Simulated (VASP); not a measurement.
# Cu5Os2RuRh8 (P1) in VASP: a series of runs

Cu5Os2RuRh8 is run at these levels: PBE; tasks: single point.

All numbers are computed with VASP 6.6.1; they aren't measurements. Logs are shortened: lines on timing, memory, paths and dates and some standing lists are left out, and cuts for length are marked.

## Step 1: The cell of the first run

The typed cell holds 16 atoms: a = 6.526 Å, b = 6.584 Å, c = 6.569 Å, α = 109.30°, β = 109.62°, γ = 109.87°.

## Step 2: Single point, PBE

The input, INCAR:

```
ALGO = Fast
EDIFF = 1E-6
ENCUT = 520
GGA = PE
ISIF = 2
ISMEAR = 0
ISYM = 0
LASPH = T
LCHARG = F
LREAL = Auto
LWAVE = F
NBANDS = 116
NELM = 60
PREC = Accurate
SIGMA = 0.1
```

The input, KPOINTS:

```
k-points
0
Gamma
  3 3 3
```

The input, POSCAR:

```
Cu5Os2RuRh8
1.0
   -3.8079288013      3.7409972677     -3.7544949145
    3.8114783699      3.7909161675      3.8008642457
    3.7986708032     -3.7873665989     -3.7916062476
Cu Ru Rh Os
5 1 8 2
Direct
    0.2510837802      0.9996391055      0.7489536265
    0.7504698129      0.4980767405      0.7481974942
    0.7499649762      1.0004170347      0.2513754220
    0.7561148556      0.7572733473      0.5080514883
    0.7477147988      0.2427868447      0.9958524577
    0.5166531349      0.5033545514      0.0155092592
    0.0010445530      0.2494452238      0.7520717664
    0.5007650019      0.0011965128      0.4995227885
    0.2511257850      0.2481145219      0.5004721436
    0.5021785608      0.7489213640      0.7500391933
    0.9873687905      0.4982705075      0.4903434726
    1.0000253315      0.9988358983      1.0009472073
    0.2532086228      0.5019322499      0.2504608074
    0.2530969758      0.7507240285      0.0036133381
    0.4982349417      0.2506096635      0.2477262167
   -0.0078662700      0.7464967204      0.2429643870
```

Potentials or basis: VASP PAW PBE potentials, release 64 (Cu, Ru_pv, Rh_pv, Os).

The run is started by

```
cat potpaw_PBE.64/Cu/POTCAR potpaw_PBE.64/Ru_pv/POTCAR potpaw_PBE.64/Rh_pv/POTCAR potpaw_PBE.64/Os/POTCAR > POTCAR
mpirun -np 1 vasp_std > vasp.out
```

OUTCAR:

```text
EDIFF = 1E-6
   ENCUT = 520
   GGA = PE
   ISIF = 2
   ISMEAR = 0
   ISYM = 0
   LASPH = T
   LREAL = Auto
   NELM = 60
   PREC = Accurate

 ion  position               nearest neighbor table
   1  0.251  1.000  0.749-   4 2.62   5 2.63   9 2.67  15 2.67   8 2.67   7 2.68  11 2.69  12 2.69
                            10 2.69   6 2.70  14 2.70  16 2.71
   2  0.750  0.498  0.748-   9 2.65  16 2.65  11 2.65   8 2.66  14 2.66  10 2.68   7 2.68  15 2.68
                             4 2.68  12 2.68   6 2.68   5 2.70
   3  0.750  0.000  0.251-  14 2.63   9 2.66   8 2.66  16 2.66   6 2.67  11 2.67   5 2.67  12 2.68
                             7 2.68   4 2.68  10 2.68  15 2.69
   4  0.756  0.757  0.508-   1 2.62  11 2.63   7 2.64   6 2.64  12 2.64  10 2.65  13 2.66   8 2.68
                             2 2.68   3 2.68  16 2.68  15 2.71
   5  0.748  0.243  0.996-   1 2.63   6 2.64  10 2.65  11 2.65   8 2.66   7 2.66  12 2.66   3 2.67
                            13 2.68  15 2.68   2 2.70  16 2.70
   6  0.517  0.503  0.016-  16 2.52  15 2.60   4 2.64   5 2.64   3 2.67  13 2.67   2 2.68   1 2.70
                             7 2.73  14 2.74  10 2.74   9 2.76
   7  0.001  0.249  0.752-   4 2.64   8 2.65   5 2.66  13 2.67   2 2.68  12 2.68   3 2.68   1 2.68
                             9 2.68  14 2.68   6 2.73  11 2.74
   8  0.501  0.001  0.500-   7 2.65  14 2.65   5 2.66   2 2.66   3 2.66   9 2.66   1 2.67  13 2.67
                             4 2.68  15 2.69  16 2.69  10 2.70
   9  0.251  0.248  0.500-   2 2.65   3 2.66   8 2.66   1 2.67  12 2.67  15 2.68  10 2.68   7 2.68
                            16 2.69  13 2.70   6 2.76  11 2.76
  10  0.502  0.749  0.750-  12 2.64   5 2.65   4 2.65  13 2.67   2 2.68   9 2.68   3 2.68  14 2.69
                             1 2.69   8 2.70  11 2.73   6 2.74
  11  0.987  0.498  0.490-  15 2.59   4 2.63   5 2.65   2 2.65  16 2.66   3 2.67   1 2.69  13 2.71
                            10 2.73   7 2.74  14 2.75   9 2.76
  12  0.000  0.999  0.001-  10 2.64   4 2.64  15 2.64  16 2.65   5 2.66   9 2.67   3 2.68   7 2.68
                             2 2.68  14 2.69   1 2.69  13 2.69
  13  0.253  0.502  0.250-  14 2.66  15 2.66   4 2.66   7 2.67   6 2.67  10 2.67   8 2.67   5 2.68
                            12 2.69   9 2.70  11 2.71  16 2.71
  14  0.253  0.751  0.004-   3 2.63   8 2.65  13 2.66   2 2.66  16 2.68  15 2.68   7 2.68  12 2.69
                            10 2.69   1 2.70   6 2.74  11 2.75
  15  0.498  0.251  0.248-  11 2.59   6 2.60  12 2.64  13 2.66   1 2.67   9 2.68  14 2.68   2 2.68
                             5 2.68   8 2.69   3 2.69   4 2.71
  16  0.992  0.746  0.243-   6 2.52   2 2.65  12 2.65  11 2.66   3 2.66  14 2.68   4 2.68   9 2.69
                             8 2.69   5 2.70   1 2.71  13 2.71

IMPORTANT INFORMATION: All symmetrisations will be switched off!
NOSYMM: (Re-)initialisation of all symmetry stuff for point group C_1.

----------------------------------------------------------------------------------------

                                     Primitive cell

  volume of cell :     216.2589

  direct lattice vectors                    reciprocal lattice vectors
    -3.807928801  3.740997268 -3.754494914     0.000099903  0.133589231 -0.133339767
     3.811478370  3.790916167  3.800864246     0.131342756  0.132712502 -0.000976632
     3.798670803 -3.787366599 -3.791606248     0.131564532  0.000754856 -0.132684814

  length of vectors
     6.526225125  6.583690589  6.568890588     0.188747413  0.186720330  0.186855708

  position of ions in fractional coordinates (direct lattice)
     0.251083780  0.999639106  0.748953626
     0.750469813  0.498076740  0.748197494
     0.749964976  0.000417035  0.251375422
     0.756114856  0.757273347  0.508051488
     0.747714799  0.242786845  0.995852458
     0.516653135  0.503354551  0.015509259
[... 8 lines left out ...]
     0.498234942  0.250609664  0.247726217
     0.992133730  0.746496720  0.242964387

  ion indices of the primitive-cell ions
   primitive index   ion index
                 1           1
                 2           2
                 3           3
                 4           4
                 5           5
                 6           6
[... 8 lines left out ...]
                15          15
                16          16

----------------------------------------------------------------------------------------

 KPOINTS: k-points

Automatic generation of k-mesh.
 Grid dimensions read from file:
 generate k-points for:    3    3    3

 Generating k-lattice:

  Cartesian coordinates                     Fractional coordinates (reciprocal lattice)
     0.000033301  0.044529744 -0.044446589     0.333333333  0.000000000 -0.000000000
     0.043780919  0.044237501 -0.000325544     0.000000000  0.333333333 -0.000000000
     0.043854844  0.000251619 -0.044228271    -0.000000000  0.000000000  0.333333333

  Length of vectors
[... 48 lines left out ...]
   IBRION =     -1    ionic relax: 0-MD 1-quasi-New 2-CG
   NFREE  =      0    steps in history (QN), initial steepest desc. (CG)
   ISIF   =      2    stress and relaxation
   ISYM   =      0    0-nonsym 1-usesym 2-fastsym
   POTIM  = 0.5000    time-step for ionic-motion
   TEBEG  =    0.0;   TEEND  =   0.0 temperature during run
   PSTRESS=    0.0 pullay stress
   NELECT =     205.0000    total number of electrons
   NUPDOWN=      -1.0000    fix difference up-down
   EMIN   =  10.00;   EMAX   =-10.00  energy-range for DOS
   EFERMI =   0.00;   METHOD = LEGACY
   ISMEAR =     0;   SIGMA  =   0.10  broadening in eV -4-tet -1-fermi 0-gaus
   EFERMI_NEDOS =   21; number of points for ismear=-14 and -15
   IALGO  =     68    algorithm
   IMIX   =      4    mixing-type and parameters
     AMIX     =   0.40;   BMIX     =  1.00
     AMIX_MAG =   1.60;   BMIX_MAG =  1.00
  volume/ion in A,a.u.               =      13.52        91.21
  Fermi-wavevector in a.u.,A,eV,Ry     =   1.608181  3.039021 35.187995  2.586245
  Thomas-Fermi vector in A             =   2.704091
   LORBIT       =      0    0 simple, 1 ext, 2 COOP (PROOUT), +10 PAW based schemes
   GGA     = PE    functional components
   LHFCALC =     F    Hartree Fock is set to
   AEXX    =    0.0000 exact exchange contribution
   IVDW    =     0    specifies the selected vdW correction
   LEPSILON=     F    determine dielectric tensor
   LRPA    =     F    only Hartree local field effects (RPA)
 non-spin polarized calculation
 RMM-DIIS sequential band-by-band and
 Gauss-broadening in eV      SIGMA  =   0.10
  energy-cutoff  :      520.00
  volume of cell :      216.26
 maximum number of plane-waves:      5836
 NGX is ok and might be reduce to    50

 number of electron     204.9999956 magnetization

 Free energy of the ion-electron system (eV)
  ---------------------------------------------------
  ext. energy  EPLUGINS =         0.00000000
  ---------------------------------------------------
  free energy    TOTEN  =      -106.16081582 eV

  energy without entropy =     -106.07372445  energy(sigma->0) =     -106.11727013

 E-fermi :   9.8795     XC(G=0): -13.5092

 val. band max:        9.8782630176   @ k =   0.3333   0.0000   0.3333
 cond. band min:       9.8879296989   @ k =   0.3333  -0.3333   0.3333
 fundamental gap:      0.0096666813
 Fermi energy:         9.8795325355

 k-point     1 :       0.0000    0.0000    0.0000
  band No.  band energies     occupation
      1     -37.0671      2.00000
      2     -36.9279      2.00000
      3     -36.8549      2.00000
      4     -36.8157      2.00000
      5     -36.8133      2.00000
      6     -36.7707      2.00000
[... 106 lines left out ...]
    113      12.1246      0.00000
    114      12.3713      0.00000

 k-point     2 :       0.3333   -0.0000    0.0000
  band No.  band energies     occupation
      1     -37.0651      2.00000
      2     -36.9303      2.00000
      3     -36.8626      2.00000
      4     -36.8158      2.00000
      5     -36.8134      2.00000
      6     -36.7722      2.00000
[... 1396 lines left out ...]
 k-point    14 :      -0.3333   -0.3333    0.3333
  band No.  band energies     occupation
      1     -37.0708      2.00000
      2     -36.9253      2.00000
      3     -36.8684      2.00000
      4     -36.8242      2.00000
      5     -36.8114      2.00000
      6     -36.7899      2.00000
[... 106 lines left out ...]
    113      11.1916      0.00000
    114      11.3428      0.00000
 [bands above 114 left out]

------------------------ aborting loop because EDIFF is reached ----------------------------------------

  FORCE on cell =-STRESS in cart. coord.  units (eV):
  Direction    XX          YY          ZZ          XY          YZ          ZX
  --------------------------------------------------------------------------------------
  -------------------------------------------------------------------------------------
  Total        0.2342087      0.0827891      0.0359316     -0.0090452     -0.0534924      0.0312446
  in kB        1.7351606      0.6133519      0.2662033     -0.0670126     -0.3963040      0.2314786
  external PRESSURE =       0.8715720 kB  Pullay stress =       0.0000000 kB

 VOLUME and BASIS-vectors are now :
 -----------------------------------------------------------------------------
  energy-cutoff  :      520.00
  volume of cell :      216.26
      direct lattice vectors                 reciprocal lattice vectors
    -3.807928801  3.740997268 -3.754494914     0.000099903  0.133589231 -0.133339767
     3.811478370  3.790916167  3.800864246     0.131342756  0.132712502 -0.000976632
     3.798670803 -3.787366599 -3.791606248     0.131564532  0.000754856 -0.132684814

 POSITION                                       TOTAL-FORCE (eV/Angst)
 -----------------------------------------------------------------------------------
      5.69902      1.89229      0.01706         0.005454     -0.015747     -0.008430
      1.88283      1.86197     -3.76138         0.009208     -0.000235      0.004049
     -1.89933      1.85515     -3.76727         0.009229      0.009440      0.008673
      1.93702      3.77521     -1.88687         0.003338      0.005604     -0.001484
      1.86105     -0.05407     -5.66037        -0.015586     -0.013208     -0.004846
      0.01006      3.78223     -0.08539         0.006361     -0.018119      0.023840
[... 8 lines left out ...]
     -0.00102      1.87571     -1.85737         0.003784      0.000405      0.017013
     -0.00978      5.62128     -1.80885        -0.002670     -0.000951      0.002406
 -----------------------------------------------------------------------------------
    total drift:                               -0.002044     -0.002135     -0.006175

  FREE ENERGIE OF THE ION-ELECTRON SYSTEM (eV)
  ---------------------------------------------------
  free  energy   TOTEN  =      -106.1608158214 eV

  energy  without entropy=     -106.0737244484  energy(sigma->0) =     -106.11727013
```

Wall time 21 min (1 thread of Intel Xeon 6975P-C (Granite Rapids), shared host); peak memory 0.51 GiB.

Results:

| Item | Value |
| --- | --- |
| Free energy | -106.1608 eV |
| Pressure | 0.1 GPa |
| Largest force | 0.031 eV/Å |
| Band gap on the k mesh | zero (an odd number of electrons rules out a gap without spin polarisation) |

Forces in eV/Å, atoms in the order of the input:
```
Cu   0.005 -0.016 -0.008
Cu   0.009  0.000  0.004
Cu   0.009  0.009  0.009
Cu   0.003  0.006 -0.001
Cu  -0.016 -0.013 -0.005
Ru   0.006 -0.018  0.024
Rh   0.008  0.016 -0.015
Rh  -0.010 -0.009 -0.008
Rh   0.023  0.013  0.002
Rh  -0.017 -0.005 -0.006
Rh  -0.007  0.005 -0.028
Rh   0.005  0.009  0.019
Rh  -0.009 -0.005  0.003
Rh  -0.013  0.009 -0.009
Os   0.004  0.000  0.017
Os  -0.003 -0.001  0.002
```

Stress tensor (GPa, compression positive):
```
 0.17 -0.01  0.02
-0.01  0.06 -0.04
 0.02 -0.04  0.03
```

Caveat: the k points lie up to 0.39 Å⁻¹ apart, too coarse for converged energies and pressures of a metal; spin-orbit coupling is left out, which moves the levels of the heavy elements.

## Step 3: Single point, PBE

The input, INCAR:

```
PREC = Accurate
ENCUT = 520
EDIFF = 1E-7
ISMEAR = 0
SIGMA = 0.1
LREAL = Auto
LASPH = True
NELM = 80
ALGO = Fast
ISIF = 2
LWAVE = False
LCHARG = False
GGA = PE
ISYM = 0
NBANDS = 116
```

The input, KPOINTS:

```
Automatic mesh
0
Gamma
  3 3 3
```

The input, POSCAR:

```
Cu5Os2RuRh8
1.0
   -3.7925358289      3.7891794540     -3.7902925315
    3.7816940132      3.7785527350      3.7905076282
    3.7783772641     -3.7893945507     -3.7763490634
Cu Ru Rh Os
5 1 8 2
Direct
    0.7482804013      0.5003270335      0.7472431567
    0.5002631182      0.7463005479      0.7522284247
    0.5008551352      0.2472737052      0.2517270500
    0.5005742571      0.5001380448      0.9973855081
    0.2522357647      0.7499954527     -0.0031336382
   -0.0038067384      0.2444484068      0.7451263453
    0.2481538988     -0.0001410801      0.7463772530
    0.2499949329      0.2462674056      0.4963593152
    1.0001797613      0.4986783304      0.5009734980
    0.7502367822      1.0010422296      0.2517556063
    0.7517485354      0.7510797622      0.4966839366
    1.0008155730      0.9940318733      0.9987592461
    0.2485115352      0.5034074519      0.2455135702
    0.7512844379      0.2524459102      0.9932932904
    0.4992036100      0.9932807780      0.5017406375
    1.0058709973      0.7540089412      0.2559535059
```

Potentials or basis: VASP PAW PBE potentials, release 64 (Cu, Ru_pv, Rh_pv, Os).

The run is started by

```
cat potpaw_PBE.64/Cu/POTCAR potpaw_PBE.64/Ru_pv/POTCAR potpaw_PBE.64/Rh_pv/POTCAR potpaw_PBE.64/Os/POTCAR > POTCAR
mpirun -np 1 vasp_std > vasp.out
```

Wall time 23 min (1 thread of Intel Xeon 6975P-C (Granite Rapids), shared host); peak memory 0.52 GiB.

The run converged. Its results:

```
Free energy            : -106.9416 eV
Pressure               : 0.4 GPa
Largest force          : 0.029 eV/Å
Band gap on the k mesh : zero (an odd number of electrons rules out a gap without spin polarisation)
```

Forces in eV/Å, atoms in the order of the input:
```
Cu  -0.002  0.003  0.003
Cu  -0.003 -0.001 -0.003
Cu   0.001  0.013  0.012
Cu   0.002 -0.006  0.006
Cu   0.002  0.006  0.008
Ru  -0.008  0.001 -0.010
Rh   0.013 -0.011 -0.012
Rh   0.022  0.002  0.018
Rh  -0.022 -0.009 -0.002
Rh   0.003  0.019  0.003
Rh   0.008 -0.007 -0.014
Rh   0.015  0.017  0.018
Rh  -0.005 -0.013 -0.012
Rh  -0.017 -0.016 -0.013
Os  -0.003 -0.010  0.000
Os  -0.005  0.013 -0.002
```

Levels at points of the mesh, in eV from the Fermi level:
```
           k point  band 100  band 101  band 102  band 103  band 104  band 105  band 106  band 107
(0.00, 0.00, 0.00)      0.09      0.14      0.17      0.32      0.37      0.58      0.65      0.71
```

Caveat: the k points lie up to 0.39 Å⁻¹ apart, too coarse for converged energies and pressures of a metal; spin-orbit coupling is left out, which moves the levels of the heavy elements.

## Step 4: Single point, PBE

This run uses another cell than the first one, of 13.56 Å³/atom.

The input, INCAR:

```
SYSTEM = Cu5Os2RuRh8
PREC = Accurate
ENCUT = 520
EDIFF = 1E-6
ISMEAR = 0
SIGMA = 0.1
LREAL = Auto
LASPH = .TRUE.
NELM = 60
ALGO = Fast
ISIF = 2
LWAVE = .FALSE.
LCHARG = .FALSE.
GGA = PE
ISYM = 0
NBANDS = 116
```

The input, KPOINTS:

```
regular mesh
0
G
  3 3 3
  0 0 0
```

The input, POSCAR:

```
Cu5Os2RuRh8
1.0
   -3.7675571499      3.7603231615     -3.7717931666
    3.7875910267      3.7908373386      3.7822734669
    3.7935983094     -3.7708034618     -3.8083146263
Cu Ru Rh Os
5 1 8 2
Direct
    1.0023877169      0.2536821751      0.7557796249
    0.7464248402      0.9992991179      0.2492312540
    1.0040485060      1.0026684251      0.0041803560
    0.2452836390      0.5001764561      0.2454402851
    0.2527859911      0.7504379862      1.0048900241
    0.5045897527      0.4926196158      1.0002363385
    0.2518658175      0.0033516976      0.7534155225
    0.5001155009      0.9976786710      0.4978282812
    0.7465934522      0.4976864225      0.7517593085
    0.4976076067      0.7468312662      0.7513682938
   -0.0011079856      0.4901080757      0.4976755232
    0.7481879344      0.7507391816      0.5039246045
    0.9969076840      0.7558126465      0.2543135647
    0.7480418837      0.2464339714      0.0000610535
    0.2579423967      0.2543841857      0.5048950362
    0.5031090736      0.2675723053      0.2616005295
```

The run is started by

```
cat potpaw_PBE.64/Cu/POTCAR potpaw_PBE.64/Ru_pv/POTCAR potpaw_PBE.64/Rh_pv/POTCAR potpaw_PBE.64/Os/POTCAR > POTCAR
mpirun -np 1 vasp_std > vasp.out
```

Run time: 19 min. Hardware: 1 thread of Intel Xeon 6975P-C (Granite Rapids), shared host; peak memory 0.52 GiB.

The run converged. Its results:

- Free energy: -106.7599 eV
- Pressure: 0.2 GPa
- Largest force: 0.039 eV/Å
- Band gap on the k mesh: zero (an odd number of electrons rules out a gap without spin polarisation)

Forces in eV/Å, atoms in the order of the input:
```
Cu   0.020 -0.003 -0.013
Cu  -0.017 -0.011  0.010
Cu  -0.010 -0.011  0.006
Cu   0.001  0.006  0.013
Cu  -0.006 -0.006  0.000
Ru  -0.014  0.014 -0.006
Rh  -0.016  0.001  0.011
Rh   0.019 -0.001 -0.034
Rh   0.009 -0.011  0.004
Rh  -0.014 -0.002  0.019
Rh   0.010  0.024 -0.007
Rh   0.017  0.025  0.000
Rh   0.001 -0.018 -0.007
Rh  -0.004 -0.003  0.015
Os  -0.013  0.029 -0.012
Os   0.017 -0.032  0.001
```

Levels at points of the mesh, in eV from the Fermi level:
```csv
k point,band 98,band 99,band 100,band 101,band 102,band 103,band 104,band 105,band 106,band 107
"(0.00, 0.00, 0.00)",-0.90,-0.82,-0.24,0.06,0.26,0.30,0.49,0.58,0.74,0.83
```

Caveat: the k points lie up to 0.39 Å⁻¹ apart, too coarse for converged energies and pressures of a metal; spin-orbit coupling is left out, which moves the levels of the heavy elements.

## Step 5: Overview

| cell | gap on the mesh (eV) | pressure (GPa) | largest force (eV/Å) |
| --- | --- | --- | --- |
| a = 6.526, b = 6.584, c = 6.569 Å, angles 109.3, 109.6, 109.9°, 16 atoms, atomic positions A | none | 0.1 | 0.03 |
| a = 6.566, b = 6.553, c = 6.550 Å, angles 109.5°, 16 atoms, atomic positions B | none | 0.4 | 0.03 |
| a = 6.524, b = 6.559, c = 6.566 Å, angles 109.4, 109.2, 109.5°, 16 atoms, atomic positions C | none | 0.2 | 0.04 |

Alike in all rows: task single point; level PBE; potentials or basis VASP PAW PBE potentials, release 64 (Cu, Ru_pv, Rh_pv, Os); no spin polarisation; k mesh 3 × 3 × 3; cutoff (eV) 520; smearing gaussian 0.1 eV.

Caveats: all runs use coarse meshes; spin-orbit coupling is left out, which moves the levels of the heavy elements.

Absolute energies hang on the potentials; compare differences alone.

The gap in the log of VASP goes by the Fermi energy; the results here count the filled bands.